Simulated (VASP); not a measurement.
# TlCl (Pm-3m) in VASP: single point with PBE

Aim: the single point of TlCl with PBE.

Program: VASP 6.6.1. These are calculated values, not measurements. Logs are shortened: lines on timing, memory, paths and dates and some standing lists are left out, and cuts for length are marked.

### Step 1. The cell of the first run

Symmetry: Pm-3m, No. 221, cubic system. The conventional cell has a = 3.848 Å, b = 3.848 Å, c = 3.848 Å, α = 90.00°, β = 90.00°, γ = 90.00°. Within 4.4 Å of Tl (site symmetry m-3m) lie 8 Cl at 3.33 Å and 6 Tl at 3.85 Å. Cl (site symmetry m-3m) has 8 Tl at 3.33 Å and 6 Cl at 3.85 Å within 4.4 Å.

### Step 2. Single point, PBE

File POSCAR:

```
TlCl
1.0
    3.8481340000      0.0000000000      0.0000000000
    0.0000000000      3.8481340000      0.0000000000
    0.0000000000      0.0000000000      3.8481340000
Tl Cl
1 1
Direct
    0.0000000000      0.0000000000      0.0000000000
    0.5000000000      0.5000000000      0.5000000000
```

File INCAR.step1:

```
SYSTEM = TlCl
ALGO = Normal ; EDIFF = 1E-6
ENCUT = 400 ; GGA = PE
GGA_COMPAT = .False. ; ISIF = 2
ISMEAR = 0 ; LASPH = .True.
LCHARG = .True. ; LORBIT = 11
LREAL = .False. ; LWAVE = .False.
NBANDS = 17 ; NEDOS = 2001
NELM = 120 ; PREC = Accurate
SIGMA = 0.1872
```

File KPOINTS.step1:

```
k-points
0
Gamma
  7 7 7
  0 0 0
```

File INCAR.step2:

```
SYSTEM = TlCl
ALGO = Normal ; EDIFF = 1E-6
ENCUT = 400 ; GGA = PE
GGA_COMPAT = .False. ; ICHARG = 11
ISIF = 2 ; ISMEAR = -5
LASPH = .True. ; LCHARG = .False.
LORBIT = 10 ; LREAL = .False.
LWAVE = .False. ; NEDOS = 1001
NELM = 120 ; PREC = Accurate
SIGMA = 0.1872
```

File KPOINTS.step2:

```
k-points
0
Gamma
  11 11 11
  0 0 0
```

Potentials or basis: VASP PAW PBE potentials, release 64 (Tl_d, Cl).

On the command line:

```console
> cat potpaw_PBE.64/Tl_d/POTCAR potpaw_PBE.64/Cl/POTCAR > POTCAR
> cp INCAR.step1 INCAR
> cp KPOINTS.step1 KPOINTS
> mpirun -np 1 vasp_std > vasp.out
> cp INCAR.step2 INCAR
> cp KPOINTS.step2 KPOINTS
> mpirun -np 1 vasp_std > vasp.out
```

OUTCAR:

```text
SYSTEM = TlCl
   EDIFF = 1E-6
   ENCUT = 400
   GGA = PE
   ICHARG = 11
   ISIF = 2
   ISMEAR = -5
   LASPH = .True.
   LORBIT = 10
   LREAL = .False.
   NELM = 120
   PREC = Accurate

 ion  position               nearest neighbor table
   1  0.000  0.000  0.000-   2 3.33   2 3.33   2 3.33   2 3.33   2 3.33   2 3.33   2 3.33   2 3.33

   2  0.500  0.500  0.500-   1 3.33   1 3.33   1 3.33   1 3.33   1 3.33   1 3.33   1 3.33   1 3.33

  LATTYP: Found a simple cubic cell.
 ALAT       =     3.8481340000

  Lattice vectors:

 A1 = (   3.8481340000,   0.0000000000,   0.0000000000)
 A2 = (   0.0000000000,   3.8481340000,   0.0000000000)
 A3 = (   0.0000000000,   0.0000000000,   3.8481340000)

Analysis of symmetry for initial positions (statically):
=====================================================================
 Subroutine PRICEL returns:
 Original cell was already a primitive cell.

 Routine SETGRP: Setting up the symmetry group for a
 simple cubic supercell.

 Subroutine GETGRP returns: Found 48 space group operations
 (whereof 48 operations were pure point group operations)
 out of a pool of 48 trial point group operations.

The static configuration has the point symmetry O_h .

Analysis of symmetry for dynamics (positions and initial velocities):
=====================================================================
 Subroutine PRICEL returns:
 Original cell was already a primitive cell.

 Routine SETGRP: Setting up the symmetry group for a
 simple cubic supercell.

 Subroutine GETGRP returns: Found 48 space group operations
 (whereof 48 operations were pure point group operations)
 out of a pool of 48 trial point group operations.

The dynamic configuration has the point symmetry O_h .

 Subroutine INISYM returns: Found 48 space group operations
 (whereof 48 operations are pure point group operations),
 and found     1 'primitive' translations

----------------------------------------------------------------------------------------

                                     Primitive cell

  volume of cell :      56.9837

  direct lattice vectors                    reciprocal lattice vectors
     3.848134000  0.000000000  0.000000000     0.259866210  0.000000000  0.000000000
     0.000000000  3.848134000  0.000000000     0.000000000  0.259866210  0.000000000
     0.000000000  0.000000000  3.848134000     0.000000000  0.000000000  0.259866210

  length of vectors
     3.848134000  3.848134000  3.848134000     0.259866210  0.259866210  0.259866210

  position of ions in fractional coordinates (direct lattice)
     0.000000000  0.000000000  0.000000000
     0.500000000  0.500000000  0.500000000

  ion indices of the primitive-cell ions
   primitive index   ion index
                 1           1
                 2           2

----------------------------------------------------------------------------------------

 KPOINTS: k-points

Automatic generation of k-mesh.
 Grid dimensions read from file:
 generate k-points for:   11   11   11

 Generating k-lattice:

  Cartesian coordinates                     Fractional coordinates (reciprocal lattice)
     0.023624201  0.000000000  0.000000000     0.090909091  0.000000000  0.000000000
     0.000000000  0.023624201  0.000000000     0.000000000  0.090909091  0.000000000
     0.000000000  0.000000000  0.023624201     0.000000000  0.000000000  0.090909091

  Length of vectors
     0.023624201  0.023624201  0.023624201

  Shift w.r.t. Gamma in fractional coordinates (k-lattice)
     0.000000000  0.000000000  0.000000000

 TETIRR: Found    651 inequivalent tetrahedra from     7986

 Subroutine IBZKPT returns following result:
 ===========================================

 Found     56 irreducible k-points:

 Following reciprocal coordinates:
            Coordinates               Weight
  0.000000  0.000000  0.000000      1.000000
  0.090909  0.000000  0.000000      6.000000
  0.181818  0.000000  0.000000      6.000000
  0.272727  0.000000  0.000000      6.000000
  0.363636  0.000000  0.000000      6.000000
  0.454545  0.000000  0.000000      6.000000
[... 16 lines left out ...]
  0.181818  0.090909  0.090909     24.000000
  0.272727  0.090909  0.090909     24.000000
 [... further k-points ...]
   k-points           NKPTS =     56   k-points in BZ     NKDIM =     56   number of bands    NBANDS=     14
   number of dos      NEDOS =   1001   number of ions     NIONS =      2
   total plane-waves  NPLWV =  21952
   dimension x,y,z NGX =    28 NGY =   28 NGZ =   28
   dimension x,y,z NGXF=    56 NGYF=   56 NGZF=   56
   ions per type =               1   1
   NGX,Y,Z   is equivalent  to a cutoff of  12.10, 12.10, 12.10 a.u.
   NGXF,Y,Z  is equivalent  to a cutoff of  24.19, 24.19, 24.19 a.u.
 SYSTEM =  TlCl
   PREC   = accura    normal or accurate (medium, high low for compatibility)
   ISTART =      0    job   : 0-new  1-cont  2-samecut
   ICHARG =     11    charge: 1-file 2-atom 10-const
   ISPIN  =      1    spin polarized calculation?
   LNONCOLLINEAR =      F non collinear calculations
   LSORBIT =      F    spin-orbit coupling
   LASPH  =      T    aspherical Exc in radial PAW
   ENCUT  =  400.0 eV  29.40 Ry    5.42 a.u.   6.28  6.28  6.28*2*pi/ulx,y,z
   NELM   =    120;   NELMIN=  2; NELMDL=  0     # of ELM steps
   EDIFF  = 0.1E-05   stopping-criterion for ELM
   LREAL  =      F    real-space projection
[... 7 lines left out ...]
   TEBEG  =    0.0;   TEEND  =   0.0 temperature during run
   PSTRESS=    0.0 pullay stress
   NELECT =      20.0000    total number of electrons
   NUPDOWN=      -1.0000    fix difference up-down
   EMIN   =  10.00;   EMAX   =-10.00  energy-range for DOS
   EFERMI =   0.00;   METHOD = LEGACY
   ISMEAR =    -5;   SIGMA  =   0.19  broadening in eV -4-tet -1-fermi 0-gaus
   EFERMI_NEDOS =   21; number of points for ismear=-14 and -15
   IALGO  =     38    algorithm
   IMIX   =      4    mixing-type and parameters
     AMIX     =   0.40;   BMIX     =  1.00
     AMIX_MAG =   1.60;   BMIX_MAG =  1.00
  volume/ion in A,a.u.               =      28.49       192.27
  Fermi-wavevector in a.u.,A,eV,Ry     =   1.154785  2.182228 18.143770  1.333529
  Thomas-Fermi vector in A             =   2.291419
   LORBIT       =     10    0 simple, 1 ext, 2 COOP (PROOUT), +10 PAW based schemes
   GGA     = PE    functional components
   LHFCALC =     F    Hartree Fock is set to
   AEXX    =    0.0000 exact exchange contribution
   IVDW    =     0    specifies the selected vdW correction
   LEPSILON=     F    determine dielectric tensor
   LRPA    =     F    only Hartree local field effects (RPA)
 non-spin polarized calculation
 Fermi weights with tetrahedron method with Bloechl corrections
  energy-cutoff  :      400.00
  volume of cell :       56.98
 maximum number of plane-waves:      1052
 NGX is ok and might be reduce to    28

 number of electron      19.9999992 magnetization

 Free energy of the ion-electron system (eV)
  ---------------------------------------------------
  ext. energy  EPLUGINS =         0.00000000
  ---------------------------------------------------
  free energy    TOTEN  =        -6.00908984 eV

  energy without entropy =       -6.00908984  energy(sigma->0) =       -6.00908984

 E-fermi :   2.5417     XC(G=0):  -9.0846

 val. band max:        2.5218391837   @ k =   0.4545   0.0000   0.0000
 cond. band min:       4.8222805168   @ k =   0.4545   0.0000   0.0000
 fundamental gap:      2.3004413331
 Fermi energy:         2.5416945500

 k-point     1 :       0.0000    0.0000    0.0000
  band No.  band energies     occupation
      1     -11.1199      2.00000
      2      -7.3184      2.00000
      3      -7.3184      2.00000
      4      -7.0833      2.00000
      5      -7.0833      2.00000
      6      -7.0833      2.00000
      7      -1.9366      2.00000
      8       1.1186      2.00000
      9       1.1186      2.00000
     10       1.1186      2.00000
     11      10.3743      0.00000
     12      10.3743      0.00000
     13      10.3791      0.00000
     14      10.4634      0.00000

 k-point     2 :       0.0909    0.0000    0.0000
  band No.  band energies     occupation
      1     -11.1018      2.00000
      2      -7.3173      2.00000
      3      -7.3047      2.00000
      4      -7.0896      2.00000
      5      -7.0896      2.00000
      6      -7.0828      2.00000
      7      -2.0100      2.00000
      8       1.1498      2.00000
      9       1.1498      2.00000
     10       1.1828      2.00000
     11       9.3075      0.00000
     12      10.2783      0.00000
     13      10.2783      0.00000
     14      10.5145      0.00000

 k-point     3 :       0.1818    0.0000    0.0000
  band No.  band energies     occupation
      1     -11.0522      2.00000
      2      -7.3143      2.00000
      3      -7.2685      2.00000
      4      -7.1063      2.00000
      5      -7.1063      2.00000
      6      -7.0812      2.00000
      7      -2.2010      2.00000
      8       1.2352      2.00000
      9       1.2352      2.00000
     10       1.3763      2.00000
     11       8.0086      0.00000
     12      10.0192      0.00000
     13      10.0192      0.00000
     14      10.6640      0.00000

 k-point     4 :       0.2727    0.0000    0.0000
  band No.  band energies     occupation
      1     -10.9853      2.00000
      2      -7.3105      2.00000
      3      -7.2224      2.00000
      4      -7.1280      2.00000
      5      -7.1280      2.00000
      6      -7.0792      2.00000
      7      -2.4397      2.00000
      8       1.3511      2.00000
      9       1.3511      2.00000
     10       1.6976      2.00000
     11       6.7179      0.00000
     12       9.6799      0.00000
     13       9.6799      0.00000
     14      10.8976      0.00000

 k-point     5 :       0.3636    0.0000    0.0000
  band No.  band energies     occupation
      1     -10.9217      2.00000
      2      -7.3069      2.00000
      3      -7.1816      2.00000
      4      -7.1477      2.00000
      5      -7.1477      2.00000
      6      -7.0774      2.00000
      7      -2.6487      2.00000
      8       1.4623      2.00000
      9       1.4623      2.00000
     10       2.1226      2.00000
     11       5.5893      0.00000
[... 276 lines left out ...]
 k-point    22 :       0.0909    0.0909    0.0909
  band No.  band energies     occupation
      1     -11.0675      2.00000
      2      -7.2960      2.00000
      3      -7.2960      2.00000
      4      -7.0950      2.00000
      5      -7.0943      2.00000
      6      -7.0943      2.00000
      7      -2.0994      2.00000
      8       1.0282      2.00000
      9       1.0282      2.00000
     10       1.5948      2.00000
     11       9.1744      0.00000
     12       9.3532      0.00000
     13       9.3532      0.00000
     14      11.6776      0.00000

 k-point    23 :       0.1818    0.0909    0.0909
  band No.  band energies     occupation
      1     -11.0216      2.00000
      2      -7.2931      2.00000
      3      -7.2589      2.00000
      4      -7.1116      2.00000
      5      -7.1071      2.00000
      6      -7.0927      2.00000
      7      -2.2083      2.00000
      8       0.9049      2.00000
      9       1.1203      2.00000
     10       1.8506      2.00000
     11       7.9851      0.00000
     12       9.2269      0.00000
     13       9.3767      0.00000
     14      11.5689      0.00000

 k-point    24 :       0.2727    0.0909    0.0909
  band No.  band energies     occupation
      1     -10.9598      2.00000
      2      -7.2893      2.00000
      3      -7.2115      2.00000
      4      -7.1341      2.00000
      5      -7.1226      2.00000
      6      -7.0903      2.00000
      7      -2.3675      2.00000
      8       0.9238      2.00000
      9       1.2459      2.00000
     10       2.0727      2.00000
     11       6.7879      0.00000
     12       9.0078      0.00000
     13       9.4447      0.00000
     14      11.5297      0.00000

 [... further k-points ...]

------------------------ aborting loop because EDIFF is reached ----------------------------------------

  FORCE on cell =-STRESS in cart. coord.  units (eV):
  Direction    XX          YY          ZZ          XY          YZ          ZX
  --------------------------------------------------------------------------------------
  -------------------------------------------------------------------------------------
  Total        0.3130665      0.3130665      0.3130665      0.0000000      0.0000000      0.0000000
  in kB        8.8023083      8.8023083      8.8023083      0.0000000      0.0000000      0.0000000
  external PRESSURE =       8.8023083 kB  Pullay stress =       0.0000000 kB

 VOLUME and BASIS-vectors are now :
 -----------------------------------------------------------------------------
  energy-cutoff  :      400.00
  volume of cell :       56.98
      direct lattice vectors                 reciprocal lattice vectors
     3.848134000  0.000000000  0.000000000     0.259866210  0.000000000  0.000000000
     0.000000000  3.848134000  0.000000000     0.000000000  0.259866210  0.000000000
     0.000000000  0.000000000  3.848134000     0.000000000  0.000000000  0.259866210

 POSITION                                       TOTAL-FORCE (eV/Angst)
 -----------------------------------------------------------------------------------
      0.00000      0.00000      0.00000         0.000000      0.000000      0.000000
      1.92407      1.92407      1.92407         0.000000      0.000000      0.000000
 -----------------------------------------------------------------------------------
    total drift:                                0.000000      0.000000      0.000000

  FREE ENERGIE OF THE ION-ELECTRON SYSTEM (eV)
  ---------------------------------------------------
  free  energy   TOTEN  =        -6.0090898385 eV

  energy  without entropy=       -6.0090898385  energy(sigma->0) =       -6.00908984

 total charge

# of ion       s       p       d       tot
------------------------------------------
    1        1.316   0.117   9.669  11.101
    2        1.603   3.497   0.000   5.099
--------------------------------------------------
tot          2.918   3.614   9.669  16.201
```

It took 25 s on 1 thread of AMD EPYC 7R13 (Zen 3), shared host; peak memory 0.13 GiB.

What came out:

* Valence electrons inside the program's atomic spheres: Tl 11.10; Cl 5.10

Levels at points of the mesh, in eV from the valence-band top:
```
           k point  band 6  band 7  band 8  band 9  band 10  band 11  band 12  band 13  band 14
(0.00, 0.00, 0.00)   -9.61   -4.46   -1.40   -1.40    -1.40     7.85     7.85     7.86     7.94
```

Caveat: spin-orbit coupling is left out, which moves the levels of the heavy elements.
